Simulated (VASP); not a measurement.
# Ce (Fm-3m) in VASP: a series of runs

Ce is run at these levels: LDA; tasks: single point.

Everything below comes from runs of VASP 6.6.1. Logs are shortened: lines on timing, memory, paths and dates and some standing lists are left out, and cuts for length are marked.

**1. The cell of the first run**

Symmetry: Fm-3m, No. 225, cubic system. Conventional cell: a = 4.530 Å, b = 4.530 Å, c = 4.530 Å, α = 90.00°, β = 90.00°, γ = 90.00°. Ce (site symmetry m-3m) has 12 Ce at 3.20 Å within 4.2 Å.

**2. Single point, LDA**

Contents of INCAR:

```
  PREC = Accurate
  ENCUT = 500
  EDIFF = 1E-6
  ISMEAR = 1
  SIGMA = 0.1
  LREAL = F
  LASPH = T
  NELM = 200
  ALGO = Normal
  ISIF = 2
  LWAVE = F
  LCHARG = F
  NBANDS = 12
  GGA_COMPAT = F
  LMAXMIX = 6
```

Contents of KPOINTS:

```
Automatic mesh
0
Gamma
  12 12 12
```

Contents of POSCAR:

```
Ce
1.0
    0.0000000000      2.2649297842      2.2649297842
    2.2649297842      0.0000000000      2.2649297842
    2.2649297842      2.2649297842      0.0000000000
Ce
1
Direct
    0.0000000000      0.0000000000      0.0000000000
```

Potentials or basis: VASP PAW LDA potentials, release 64 (Ce).

Started as:

```sh
$ cat potpaw_LDA.64/Ce/POTCAR > POTCAR
$ mpirun -np 1 vasp_std > vasp.out
```

OUTCAR:

```text
PREC = Accurate
   ENCUT = 500
   EDIFF = 1E-6
   ISMEAR = 1
   LREAL = F
   LASPH = T
   NELM = 200
   ISIF = 2

 ion  position               nearest neighbor table
   1  0.000  0.000  0.000-

  LATTYP: Found a face centered cubic cell.
 ALAT       =     4.5298595684

  Lattice vectors:

 A1 = (   0.0000000000,   2.2649297842,   2.2649297842)
 A2 = (   2.2649297842,   0.0000000000,   2.2649297842)
 A3 = (   2.2649297842,   2.2649297842,   0.0000000000)

Analysis of symmetry for initial positions (statically):
=====================================================================
 Subroutine PRICEL returns:
 Original cell was already a primitive cell.

 Routine SETGRP: Setting up the symmetry group for a
 face centered cubic supercell.

 Subroutine GETGRP returns: Found 48 space group operations
 (whereof 48 operations were pure point group operations)
 out of a pool of 48 trial point group operations.

The static configuration has the point symmetry O_h .

Analysis of symmetry for dynamics (positions and initial velocities):
=====================================================================
 Subroutine PRICEL returns:
 Original cell was already a primitive cell.

 Routine SETGRP: Setting up the symmetry group for a
 face centered cubic supercell.

 Subroutine GETGRP returns: Found 48 space group operations
 (whereof 48 operations were pure point group operations)
 out of a pool of 48 trial point group operations.

The dynamic configuration has the point symmetry O_h .

 Subroutine INISYM returns: Found 48 space group operations
 (whereof 48 operations are pure point group operations),
 and found     1 'primitive' translations

----------------------------------------------------------------------------------------

                                     Primitive cell

  volume of cell :      23.2378

  direct lattice vectors                    reciprocal lattice vectors
     0.000000000  2.264929784  2.264929784    -0.220757395  0.220757395  0.220757395
     2.264929784  0.000000000  2.264929784     0.220757395 -0.220757395  0.220757395
     2.264929784  2.264929784  0.000000000     0.220757395  0.220757395 -0.220757395

  length of vectors
     3.203094419  3.203094419  3.203094419     0.382363025  0.382363025  0.382363025

  position of ions in fractional coordinates (direct lattice)
     0.000000000  0.000000000  0.000000000

  ion indices of the primitive-cell ions
   primitive index   ion index
                 1           1

----------------------------------------------------------------------------------------

 KPOINTS: Automatic mesh

Automatic generation of k-mesh.
 Grid dimensions read from file:
 generate k-points for:   12   12   12

 Generating k-lattice:

  Cartesian coordinates                     Fractional coordinates (reciprocal lattice)
    -0.018396450  0.018396450  0.018396450     0.083333333  0.000000000  0.000000000
     0.018396450 -0.018396450  0.018396450     0.000000000  0.083333333  0.000000000
     0.018396450  0.018396450 -0.018396450     0.000000000  0.000000000  0.083333333

  Length of vectors
     0.031863585  0.031863585  0.031863585

  Shift w.r.t. Gamma in fractional coordinates (k-lattice)
     0.000000000  0.000000000  0.000000000

 Subroutine IBZKPT returns following result:
 ===========================================

 Found     72 irreducible k-points:

 Following reciprocal coordinates:
            Coordinates               Weight
  0.000000  0.000000  0.000000      1.000000
  0.083333  0.000000  0.000000      8.000000
  0.166667  0.000000  0.000000      8.000000
  0.250000  0.000000  0.000000      8.000000
  0.333333  0.000000  0.000000      8.000000
  0.416667  0.000000  0.000000      8.000000
[... 16 lines left out ...]
  0.500000  0.166667  0.000000     24.000000
 -0.416667  0.166667  0.000000     24.000000
 [... further k-points ...]
   k-points           NKPTS =     72   k-points in BZ     NKDIM =     72   number of bands    NBANDS=     12
   number of dos      NEDOS =    301   number of ions     NIONS =      1
   total plane-waves  NPLWV =  13824
   dimension x,y,z NGX =    24 NGY =   24 NGZ =   24
   dimension x,y,z NGXF=    48 NGYF=   48 NGZF=   48
   ions per type =               1
   NGX,Y,Z   is equivalent  to a cutoff of  12.46, 12.46, 12.46 a.u.
   NGXF,Y,Z  is equivalent  to a cutoff of  24.91, 24.91, 24.91 a.u.
 SYSTEM =  unknown system
   PREC   = accura    normal or accurate (medium, high low for compatibility)
   ISTART =      0    job   : 0-new  1-cont  2-samecut
   ICHARG =      2    charge: 1-file 2-atom 10-const
   ISPIN  =      1    spin polarized calculation?
   LNONCOLLINEAR =      F non collinear calculations
   LSORBIT =      F    spin-orbit coupling
   LASPH  =      T    aspherical Exc in radial PAW
   ENCUT  =  500.0 eV  36.75 Ry    6.06 a.u.   5.84  5.84  5.84*2*pi/ulx,y,z
   NELM   =    200;   NELMIN=  2; NELMDL= -5     # of ELM steps
   EDIFF  = 0.1E-05   stopping-criterion for ELM
   LREAL  =      F    real-space projection
   EDIFFG = 0.1E-04   stopping-criterion for IOM
   NSW    =      0    number of steps for IOM
   IBRION =     -1    ionic relax: 0-MD 1-quasi-New 2-CG
   NFREE  =      0    steps in history (QN), initial steepest desc. (CG)
   ISIF   =      2    stress and relaxation
   ISYM   =      2    0-nonsym 1-usesym 2-fastsym
   POTIM  = 0.5000    time-step for ionic-motion
   TEBEG  =    0.0;   TEEND  =   0.0 temperature during run
   PSTRESS=    0.0 pullay stress
   NELECT =      12.0000    total number of electrons
   NUPDOWN=      -1.0000    fix difference up-down
   EMIN   =  10.00;   EMAX   =-10.00  energy-range for DOS
   EFERMI =   0.00;   METHOD = LEGACY
   ISMEAR =     1;   SIGMA  =   0.10  broadening in eV -4-tet -1-fermi 0-gaus
   EFERMI_NEDOS =   21; number of points for ismear=-14 and -15
   IALGO  =     38    algorithm
   IMIX   =      4    mixing-type and parameters
     AMIX     =   0.40;   BMIX     =  1.00
     AMIX_MAG =   1.60;   BMIX_MAG =  1.00
  volume/ion in A,a.u.               =      23.24       156.82
  Fermi-wavevector in a.u.,A,eV,Ry     =   1.313421  2.482005 23.471054  1.725074
  Thomas-Fermi vector in A             =   2.443745
   LORBIT       =      0    0 simple, 1 ext, 2 COOP (PROOUT), +10 PAW based schemes
   GGA     = CA    functional components
   LHFCALC =     F    Hartree Fock is set to
   AEXX    =    0.0000 exact exchange contribution
   IVDW    =     0    specifies the selected vdW correction
   LEPSILON=     F    determine dielectric tensor
   LRPA    =     F    only Hartree local field effects (RPA)
 non-spin polarized calculation
 Methfessel and Paxton  Order N= 1 SIGMA  =   0.10
  energy-cutoff  :      500.00
  volume of cell :       23.24
 maximum number of plane-waves:       609
   NGX = 11   NGY = 11   NGZ = 11

 number of electron      12.0000000 magnetization

 Free energy of the ion-electron system (eV)
  ---------------------------------------------------
  ext. energy  EPLUGINS =         0.00000000
  ---------------------------------------------------
  free energy    TOTEN  =        -6.90071232 eV

  energy without entropy =       -6.90198706  energy(sigma->0) =       -6.90113723

 E-fermi :  10.6899     XC(G=0): -12.1441

 val. band max:       10.6851422339   @ k =  -0.2500   0.3333   0.0833
 cond. band min:      10.6970521327   @ k =   0.2500   0.1667   0.0833
 fundamental gap:      0.0119098988
 Fermi energy:        10.6898875699

 k-point     1 :       0.0000    0.0000    0.0000
  band No.  band energies     occupation
      1     -24.1618      2.00000
      2      -4.6618      2.00000
      3      -4.6618      2.00000
      4      -4.6618      2.00000
      5       8.2368      2.00000
      6      10.2860      2.00000
      7      11.0441     -0.00001
      8      11.0441     -0.00001
      9      11.0441     -0.00001
     10      11.9677     -0.00000
     11      11.9677     -0.00000
     12      11.9677     -0.00000

 k-point     2 :       0.0833    0.0000    0.0000
  band No.  band energies     occupation
      1     -24.1107      2.00000
      2      -4.9946      2.00000
      3      -4.6980      2.00000
      4      -4.6980      2.00000
      5       8.6049      2.00000
      6      10.1734      2.00000
      7      11.0076     -0.00007
      8      11.0564     -0.00000
      9      11.0564     -0.00000
     10      11.7123     -0.00000
     11      11.7123     -0.00000
     12      11.9697     -0.00000

 k-point     3 :       0.1667    0.0000    0.0000
  band No.  band energies     occupation
      1     -23.9696      2.00000
      2      -5.8307      2.00000
      3      -4.7953      2.00000
      4      -4.7953      2.00000
      5       9.1680      2.00000
      6      10.2447      2.00000
      7      10.9078     -0.00861
      8      11.0939     -0.00000
      9      11.0939     -0.00000
     10      11.4662     -0.00000
     11      11.4662     -0.00000
     12      11.9751     -0.00000
[... 286 lines left out ...]
 k-point    23 :       0.5000    0.1667    0.0000
  band No.  band energies     occupation
      1     -23.2599      2.00000
      2      -8.2790      2.00000
      3      -5.8820      2.00000
      4      -5.4250      2.00000
      5       9.0612      2.00000
      6      10.1056      2.00000
      7      10.9574     -0.00102
      8      11.1490     -0.00000
      9      11.4470     -0.00000
     10      11.5126     -0.00000
     11      11.7074     -0.00000
     12      11.7421     -0.00000

 k-point    24 :      -0.4167    0.1667    0.0000
  band No.  band energies     occupation
      1     -23.2437      2.00000
      2      -8.3194      2.00000
      3      -6.0241      2.00000
      4      -5.3307      2.00000
      5       9.2430      2.00000
      6      10.0124      2.00000
      7      11.0595     -0.00000
      8      11.1163     -0.00000
      9      11.4117     -0.00000
     10      11.5551     -0.00000
     11      11.7942     -0.00000
     12      11.8240     -0.00000

 [... further k-points ...]

------------------------ aborting loop because EDIFF is reached ----------------------------------------

  FORCE on cell =-STRESS in cart. coord.  units (eV):
  Direction    XX          YY          ZZ          XY          YZ          ZX
  --------------------------------------------------------------------------------------
  -------------------------------------------------------------------------------------
  Total       -0.1200525     -0.1200525     -0.1200525     -0.0000000      0.0000000     -0.0000000
  in kB       -8.2772784     -8.2772784     -8.2772784     -0.0000000      0.0000000     -0.0000000
  external PRESSURE =      -8.2772784 kB  Pullay stress =       0.0000000 kB

 VOLUME and BASIS-vectors are now :
 -----------------------------------------------------------------------------
  energy-cutoff  :      500.00
  volume of cell :       23.24
      direct lattice vectors                 reciprocal lattice vectors
     0.000000000  2.264929784  2.264929784    -0.220757395  0.220757395  0.220757395
     2.264929784  0.000000000  2.264929784     0.220757395 -0.220757395  0.220757395
     2.264929784  2.264929784  0.000000000     0.220757395  0.220757395 -0.220757395

 POSITION                                       TOTAL-FORCE (eV/Angst)
 -----------------------------------------------------------------------------------
      0.00000      0.00000      0.00000         0.000000      0.000000      0.000000
 -----------------------------------------------------------------------------------
    total drift:                               -0.000000     -0.000000     -0.000000

  FREE ENERGIE OF THE ION-ELECTRON SYSTEM (eV)
  ---------------------------------------------------
  free  energy   TOTEN  =        -6.9007123180 eV

  energy  without entropy=       -6.9019870564  energy(sigma->0) =       -6.90113723
```

Wall time 57 s (1 thread of Intel Xeon 8259CL, shared host); peak memory 0.12 GiB.

What came out:

```
Free energy            : -6.9007 eV
Pressure               : -0.8 GPa
Band gap on the k mesh : zero (bands 6 and 7 overlap by 0.31 eV)
```

Caveat: spin-orbit coupling is left out, which moves the levels of the heavy elements; semilocal functionals describe open f shells poorly, which spoils levels, moments and volumes. Spin polarisation is off, so any magnetic state and its effect on volume and gap are missing.

[end of part 1 of 2]

The gap in the log of VASP goes by the Fermi energy; the results here count the filled bands.